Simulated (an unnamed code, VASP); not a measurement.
# One calculation of I, two programs

Contents of INCAR:

```
  AGGAC = 1.0
  AGGAX = 1.0
  ALDAC = 0.0
  ALDAX = 1.0
  ALGO = Normal
  EDIFF = 1E-7
  EDIFFG = -0.005
  ENCUT = 600
  GGA = B5
  IBRION = 2
  ISIF = 3
  ISMEAR = -1
  LASPH = True
  LCHARG = False
  LREAL = False
  LWAVE = False
  NELM = 60
  NSW = 80
  PREC = Accurate
  SIGMA = 0.05
```

File KPOINTS:

```
k-points
0
Gamma
  9 9 9
```

File POSCAR:

```
I
1.0
    0.0000000000      2.3656004428      3.9098401324
    2.1922454667      0.0000000000      3.9098401324
    2.1922454667      2.3656004428      0.0000000000
I
1
Direct
    0.0000000000      0.0000000000      0.0000000000
```

Contents of input.yaml:

```yaml
crystal:
  lattice:
    - [0.0, 2.3656004428, 3.9098401324]
    - [2.1922454667, 0.0, 3.9098401324]
    - [2.1922454667, 2.3656004428, 0.0]
  atoms:
    - { symbol: I, position: [0.0, 0.0, 0.0] }
kpoints:
  mp_grid: { grid: [9, 9, 9] }
scf:
  occupations: { method: fermi_dirac, width: 0.05 }
hamiltonian:
  xc: blyp
  pseudopotentials: { kind: all_electron, lapw: { basis_error: 0.001 } }
output:
  forces: true
  stress: true
relax:
  f_tol: 0.005
  max_steps: 60
  cell: {}
```

Alike in both runs: task relaxation of cell and atoms; functional BLYP; k mesh 9 × 9 × 9; occupations fermi-dirac, width 0.05 eV; no spin polarisation.

|  | VASP | unnamed code |
| --- | --- | --- |
| version | VASP 6.6.1 | unnamed code |
| potentials or method | VASP PAW PBE potentials, release 64 (I), cutoff 600 eV | all-electron LAPW, scalar-relativistic |

VASP gave:

```
gap on the k mesh at the Fermi level, each at its own relaxed structure (eV) : none
relaxed volume (Å³/atom)                                                     : 75.61
relaxed length of the cell vector where the two differ most in proportion (Å)              : 7.186
```

Problem. What did the unnamed code give for the same quantities?

Solution. gap on the k mesh at the Fermi level, each at its own relaxed structure (eV): none; relaxed volume (Å³/atom): 79.44; relaxed length of the cell vector where the two differ most in proportion (Å): 7.524.

VASP's potentials were made for PBE, not for BLYP. A gap of «none» marks a metal or a gap that the smearing closes. One of these differences is far larger than is usual between the two programs; its cause wasn't traced. The unnamed code ran all-electron here, and VASP with PAW potentials.

Neither program's run includes spin-orbit coupling. Noted on VASP's run: the volume moved by over 15 %. Noted on the unnamed code's run: the volume moved by over 15 %.

Run times:

- unnamed code: 157 s of wall time on 1 thread of an Intel Xeon Platinum 8259CL (Skylake/Cascade Lake), started by `dft run input.yaml --threads 1 --pin off --max-ram 3072MiB --backend cpu --events-out ev --progress --plain --runs-dir out`.

Each run was timed once on a shared host, so it is rough. The unnamed code's time covers its whole relaxation, of 19 steps. The unnamed code was a development build. These times show the scale of the cost.
